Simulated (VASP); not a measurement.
Wanted: the native input for a VASP 6.6.1 run.

```
Task                   : dielectric tensor
Functional             : PBE
Potentials or basis    : VASP PAW PBE potentials, release 64 (Na_pv, S)
Cutoff                 : 400 eV
k mesh                 : 6 × 6 × 6
Occupations            : gaussian, width 0.01 eV
Spin                   : no spin polarisation
Dipole correction      : no
Further INCAR settings : ALGO = Normal; EDIFF = 1e-08
```

The structure of Na2S lies in POSCAR:

```
Na2S
1.0
    0.0000000000      3.2735000000      3.2735000000
    3.2735000000      0.0000000000      3.2735000000
    3.2735000000      3.2735000000      0.0000000000
Na S
2 1
Direct
    0.2500000000      0.2500000000      0.2500000000
    0.7500000000      0.7500000000      0.7500000000
    0.0000000000      0.0000000000      0.0000000000
```

One way to write it, as run:

INCAR

```
  PREC = Accurate
  ENCUT = 400
  EDIFF = 1E-8
  ISMEAR = 0
  SIGMA = 0.01
  LREAL = False
  LASPH = True
  NELM = 120
  ALGO = Normal
  ISIF = 2
  LWAVE = False
  LCHARG = False
  GGA = PE
  LEPSILON = True
  GGA_COMPAT = False
```

KPOINTS

```
Automatic mesh
0
Gamma
  6 6 6
```

Potentials or basis: VASP PAW PBE potentials, release 64 (Na_pv, S).

Command:

```bash
$ cat potpaw_PBE.64/Na_pv/POTCAR potpaw_PBE.64/S/POTCAR > POTCAR
$ mpirun -np 1 vasp_std > vasp.out
```

Results of the run:

| Quantity | Value |
| --- | --- |
| Band gap on the k mesh | 2.47 eV |
| Electronic dielectric tensor (diagonal) | 3.50 |
| Born charges (mean of the diagonal) | Na +0.97; S -1.93 e |

It took 3.4 min on 1 thread of Intel(R) Xeon(R) Platinum 8259CL CPU @ 2.50GHz (Skylake/Cascade Lake) (shared host), peak memory 0.2 GiB.
